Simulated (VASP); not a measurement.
A run of VASP 6.6.1 is set up as follows.

The input INCAR:

```
SYSTEM = Ta2N
ALGO = Normal
EDIFF = 1E-6
ENCUT = 520
GGA = PE
ISIF = 2
ISMEAR = 0
LASPH = .True.
LCHARG = .True.
LELF = .True.
LREAL = .False.
LVHAR = .True.
LWAVE = .False.
NBANDS = 20
NELM = 60
PREC = Accurate
SIGMA = 0.15
```

File KPOINTS:

```
k-points
0
Gamma
  18 18 12
  0 0 0
```

POSCAR

```
Ta2N
1.0
    3.1885417299      0.0000000000      0.0000000000
   -1.5942708649      2.7613581391      0.0000000000
    0.0000000000      0.0000000000      4.6179214865
Ta N
2 1
Direct
    0.6666666667      0.3333333333      0.7449050326
    0.3333333333      0.6666666667      0.2550949674
    0.0000000000      0.0000000000      0.0000000000
```

Potentials or basis: VASP PAW PBE potentials, release 64 (Ta_pv, N).

Run with:

```console
$ cat potpaw_PBE.64/Ta_pv/POTCAR potpaw_PBE.64/N/POTCAR > POTCAR
$ mpirun -np 1 vasp_std > vasp.out
```

(1) Estimate the largest force.

(2) Predict the band gap on the k mesh.

(3) What does it give for the pressure?

Results:

(1) 0.607 eV/Å.

(2) zero (an odd number of electrons rules out a gap without spin polarisation).

(3) 1.4 GPa.

Caveat: the stress differs along the axes, from -5 to 14 GPa; spin-orbit coupling is left out, which moves the levels of the heavy elements.

The PBE single point behind this (3 atoms in its input) took 92 s on one MPI rank of Intel Xeon 6975P-C (Granite Rapids). The host was shared with other jobs, which can slow a run.
